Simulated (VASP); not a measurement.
# Zn in VASP: single point with PBE

Aim: the single point of Zn with PBE.

Program: VASP 6.6.1. These are calculated values, not measurements. Logs are shortened: lines on timing, memory, paths and dates and some standing lists are left out, and cuts for length are marked.

## (1) The cell of the first run

The cell holds a sublattice, 1 atom: a = 5.539 Å, b = 5.539 Å, c = 5.750 Å, α = 61.21°, β = 61.21°, γ = 60.00°.

## (2) Single point, PBE

The input, INCAR:

```
ALGO = Normal ; EDIFF = 1E-6
ENCUT = 400 ; GGA = PE
GGA_COMPAT = False ; ISIF = 2
ISMEAR = 0 ; LASPH = True
LCHARG = True ; LELF = True
LREAL = False ; LVHAR = True
LWAVE = False ; NBANDS = 12
NELM = 120 ; PREC = Accurate
SIGMA = 0.1
```

The input, KPOINTS:

```
k-points
0
Gamma
  6 6 6
```

The input, POSCAR:

```
Zn
1.0
   -2.7692641567      4.7965062189      0.0000000000
   -5.5385283134      0.0000000000      0.0000000000
   -2.7692641567      1.5988354063      4.7790402294
Zn
1
Direct
    0.5000000000      0.5000000000      0.5000000000
```

Potentials or basis: VASP PAW PBE potentials, release 64 (Zn).

Started as:

```console
cat potpaw_PBE.64/Zn/POTCAR > POTCAR
mpirun -np 1 vasp_std > vasp.out
```

OUTCAR:

```text
EDIFF = 1E-6
   ENCUT = 400
   GGA = PE
   ISIF = 2
   ISMEAR = 0
   LASPH = True
   LREAL = False
   NELM = 120
   PREC = Accurate

 ion  position               nearest neighbor table
   1  0.500  0.500  0.500-

  LATTYP: Found a trigonal (rhomboedric) cell.
 ALAT       =     5.7501586187
 COS(alpha) =     0.5361269786

  Lattice vectors:

 A1 = (   0.0000000000,  -3.1976708126,   4.7790402294)
 A2 = (   2.7692641567,   1.5988354063,   4.7790402294)
 A3 = (  -2.7692641567,   1.5988354063,   4.7790402294)

Analysis of symmetry for initial positions (statically):
=====================================================================
 Subroutine PRICEL returns:
 Original cell was already a primitive cell.

 Routine SETGRP: Setting up the symmetry group for a
 trigonal (rhombohedral) supercell.

 Subroutine GETGRP returns: Found 12 space group operations
 (whereof 12 operations were pure point group operations)
 out of a pool of 12 trial point group operations.

The static configuration has the point symmetry D_3d.

Analysis of symmetry for dynamics (positions and initial velocities):
=====================================================================
 Subroutine PRICEL returns:
 Original cell was already a primitive cell.

 Routine SETGRP: Setting up the symmetry group for a
 trigonal (rhombohedral) supercell.

 Subroutine GETGRP returns: Found 12 space group operations
 (whereof 12 operations were pure point group operations)
 out of a pool of 12 trial point group operations.

The dynamic configuration has the point symmetry D_3d.

 Subroutine INISYM returns: Found 12 space group operations
 (whereof 12 operations are pure point group operations),
 and found     1 'primitive' translations

----------------------------------------------------------------------------------------

                                     Primitive cell

  volume of cell :     126.9580

  direct lattice vectors                    reciprocal lattice vectors
    -2.769264157  4.796506219  0.000000000     0.000000000  0.208485084 -0.069749012
    -5.538528313  0.000000000  0.000000000    -0.180553379 -0.104242542 -0.069749012
    -2.769264157  1.598835406  4.779040229     0.000000000  0.000000000  0.209247035

  length of vectors
     5.538528313  5.538528313  5.750158619     0.219843023  0.219843023  0.209247035

  position of ions in fractional coordinates (direct lattice)
     0.500000000  0.500000000  0.500000000

  ion indices of the primitive-cell ions
   primitive index   ion index
                 1           1

----------------------------------------------------------------------------------------

 KPOINTS: k-points

Automatic generation of k-mesh.
 Grid dimensions read from file:
 generate k-points for:    6    6    6

 Generating k-lattice:

  Cartesian coordinates                     Fractional coordinates (reciprocal lattice)
     0.000000000  0.034747514 -0.011624835     0.166666667  0.000000000  0.000000000
    -0.030092230 -0.017373757 -0.011624835     0.000000000  0.166666667  0.000000000
     0.000000000  0.000000000  0.034874506     0.000000000  0.000000000  0.166666667

  Length of vectors
     0.036640504  0.036640504  0.034874506

  Shift w.r.t. Gamma in fractional coordinates (k-lattice)
     0.000000000  0.000000000  0.000000000

 Subroutine IBZKPT returns following result:
 ===========================================

 Found     32 irreducible k-points:

 Following reciprocal coordinates:
            Coordinates               Weight
  0.000000  0.000000  0.000000      1.000000
  0.166667  0.000000 -0.000000      6.000000
  0.333333  0.000000 -0.000000      6.000000
  0.500000  0.000000  0.000000      3.000000
  0.166667  0.166667  0.000000      6.000000
  0.333333  0.166667  0.000000     12.000000
[... 16 lines left out ...]
 -0.166667  0.500000  0.166667     12.000000
 -0.333333 -0.333333  0.166667      6.000000
 [... further k-points ...]
   k-points           NKPTS =     32   k-points in BZ     NKDIM =     32   number of bands    NBANDS=     12
   number of dos      NEDOS =    301   number of ions     NIONS =      1
   total plane-waves  NPLWV =  51840
   dimension x,y,z NGX =    36 NGY =   36 NGZ =   40
   dimension x,y,z NGXF=    72 NGYF=   72 NGZF=   80
   ions per type =               1
   NGX,Y,Z   is equivalent  to a cutoff of  10.81, 10.81, 11.56 a.u.
   NGXF,Y,Z  is equivalent  to a cutoff of  21.61, 21.61, 23.13 a.u.
 SYSTEM =  unknown system
   PREC   = accura    normal or accurate (medium, high low for compatibility)
   ISTART =      0    job   : 0-new  1-cont  2-samecut
   ICHARG =      2    charge: 1-file 2-atom 10-const
   ISPIN  =      1    spin polarized calculation?
   LNONCOLLINEAR =      F non collinear calculations
   LSORBIT =      F    spin-orbit coupling
   LASPH  =      T    aspherical Exc in radial PAW
   ENCUT  =  400.0 eV  29.40 Ry    5.42 a.u.   9.03  9.03  9.38*2*pi/ulx,y,z
   NELM   =    120;   NELMIN=  2; NELMDL= -5     # of ELM steps
   EDIFF  = 0.1E-05   stopping-criterion for ELM
   LREAL  =      F    real-space projection
   EDIFFG = 0.1E-04   stopping-criterion for IOM
   NSW    =      0    number of steps for IOM
   IBRION =     -1    ionic relax: 0-MD 1-quasi-New 2-CG
   NFREE  =      0    steps in history (QN), initial steepest desc. (CG)
   ISIF   =      2    stress and relaxation
   ISYM   =      2    0-nonsym 1-usesym 2-fastsym
   POTIM  = 0.5000    time-step for ionic-motion
   TEBEG  =    0.0;   TEEND  =   0.0 temperature during run
   PSTRESS=    0.0 pullay stress
   NELECT =      12.0000    total number of electrons
   NUPDOWN=      -1.0000    fix difference up-down
   EMIN   =  10.00;   EMAX   =-10.00  energy-range for DOS
   EFERMI =   0.00;   METHOD = LEGACY
   ISMEAR =     0;   SIGMA  =   0.10  broadening in eV -4-tet -1-fermi 0-gaus
   EFERMI_NEDOS =   21; number of points for ismear=-14 and -15
   IALGO  =     38    algorithm
   IMIX   =      4    mixing-type and parameters
     AMIX     =   0.40;   BMIX     =  1.00
     AMIX_MAG =   1.60;   BMIX_MAG =  1.00
  volume/ion in A,a.u.               =     126.96       856.75
  Fermi-wavevector in a.u.,A,eV,Ry     =   0.745730  1.409226  7.566389  0.556114
  Thomas-Fermi vector in A             =   1.841386
   LORBIT       =      0    0 simple, 1 ext, 2 COOP (PROOUT), +10 PAW based schemes
   GGA     = PE    functional components
   LHFCALC =     F    Hartree Fock is set to
   AEXX    =    0.0000 exact exchange contribution
   IVDW    =     0    specifies the selected vdW correction
   LEPSILON=     F    determine dielectric tensor
   LRPA    =     F    only Hartree local field effects (RPA)
 non-spin polarized calculation
 Gauss-broadening in eV      SIGMA  =   0.10
  energy-cutoff  :      400.00
  volume of cell :      126.96
 maximum number of plane-waves:      2328
   NGX = 19   NGY = 19   NGZ = 19

 number of electron      12.0000009 magnetization

 Free energy of the ion-electron system (eV)
  ---------------------------------------------------
  ext. energy  EPLUGINS =         0.00000000
  ---------------------------------------------------
  free energy    TOTEN  =        -0.03324117 eV

  energy without entropy =       -0.03324117  energy(sigma->0) =       -0.03324117

 E-fermi :  -4.4907     XC(G=0):  -3.6961

 val. band max:       -4.9500766903   @ k =  -0.3333   0.5000   0.1667
 cond. band min:      -1.3131753594   @ k =   0.0000   0.0000   0.5000
 fundamental gap:      3.6369013309
 Fermi energy:        -4.4907409625

 k-point     1 :       0.0000    0.0000    0.0000
  band No.  band energies     occupation
      1      -9.2569      2.00000
      2      -9.2563      2.00000
      3      -9.2563      2.00000
      4      -9.2547      2.00000
      5      -9.2547      2.00000
      6      -5.5160      2.00000
      7       0.9664      0.00000
      8       1.1746      0.00000
      9       1.1746      0.00000
     10       1.6222      0.00000
     11       4.4181      0.00000
     12       4.8566      0.00000

 k-point     2 :       0.1667    0.0000   -0.0000
  band No.  band energies     occupation
      1      -9.2564      2.00000
      2      -9.2562      2.00000
      3      -9.2557      2.00000
      4      -9.2547      2.00000
      5      -9.2547      2.00000
      6      -5.4208      2.00000
      7       0.1277      0.00000
      8       0.9198      0.00000
      9       1.0775      0.00000
     10       2.4309      0.00000
     11       4.3075      0.00000
     12       4.6544      0.00000

 k-point     3 :       0.3333    0.0000   -0.0000
  band No.  band energies     occupation
      1      -9.2565      2.00000
      2      -9.2560      2.00000
      3      -9.2557      2.00000
      4      -9.2539      2.00000
      5      -9.2534      2.00000
      6      -5.2017      2.00000
      7      -0.8676      0.00000
      8       0.8050      0.00000
      9       0.9122      0.00000
     10       2.5468      0.00000
     11       4.3762      0.00000
     12       4.6505      0.00000
[... 286 lines left out ...]
 k-point    23 :      -0.1667    0.5000    0.1667
  band No.  band energies     occupation
      1      -9.2563      2.00000
      2      -9.2556      2.00000
      3      -9.2546      2.00000
      4      -9.2543      2.00000
      5      -9.2527      2.00000
      6      -4.9811      2.00000
      7      -0.8820      0.00000
      8      -0.2850      0.00000
      9       0.2757      0.00000
     10       3.2737      0.00000
     11       3.8099      0.00000
     12       4.7969      0.00000

 k-point    24 :      -0.3333   -0.3333    0.1667
  band No.  band energies     occupation
      1      -9.2575      2.00000
      2      -9.2561      2.00000
      3      -9.2536      2.00000
      4      -9.2533      2.00000
      5      -9.2530      2.00000
      6      -5.0098      2.00000
      7      -0.8874      0.00000
      8      -0.1672      0.00000
      9       0.4665      0.00000
     10       2.4864      0.00000
     11       3.3419      0.00000
     12       5.5766      0.00000

 [... further k-points ...]
[... 5 lines left out ...]
  --------------------------------------------------------------------------------------
  -------------------------------------------------------------------------------------
  Total       -0.1205005     -0.1205005     -0.1130769     -0.0000000     -0.0000000      0.0000000
  in kB       -1.5206851     -1.5206851     -1.4270011     -0.0000000     -0.0000000      0.0000000
  external PRESSURE =      -1.4894571 kB  Pullay stress =       0.0000000 kB

 VOLUME and BASIS-vectors are now :
 -----------------------------------------------------------------------------
  energy-cutoff  :      400.00
  volume of cell :      126.96
      direct lattice vectors                 reciprocal lattice vectors
    -2.769264157  4.796506219  0.000000000     0.000000000  0.208485084 -0.069749012
    -5.538528313  0.000000000  0.000000000    -0.180553379 -0.104242542 -0.069749012
    -2.769264157  1.598835406  4.779040229     0.000000000  0.000000000  0.209247035

 POSITION                                       TOTAL-FORCE (eV/Angst)
 -----------------------------------------------------------------------------------
     -5.53853      3.19767      2.38952         0.000000     -0.000000      0.000000
 -----------------------------------------------------------------------------------
    total drift:                               -0.000000      0.000000      0.000000

  FREE ENERGIE OF THE ION-ELECTRON SYSTEM (eV)
  ---------------------------------------------------
  free  energy   TOTEN  =        -0.0332411702 eV

  energy  without entropy=       -0.0332411702  energy(sigma->0) =       -0.03324117
```

Wall time 39 s (1 thread of Intel Xeon 8259CL, shared host); peak memory 0.22 GiB.

Results:

```
Free energy            : -0.0332 eV
Pressure               : -0.1 GPa
Band gap on the k mesh : 3.64 eV, indirect (least direct gap 3.80 eV)
```
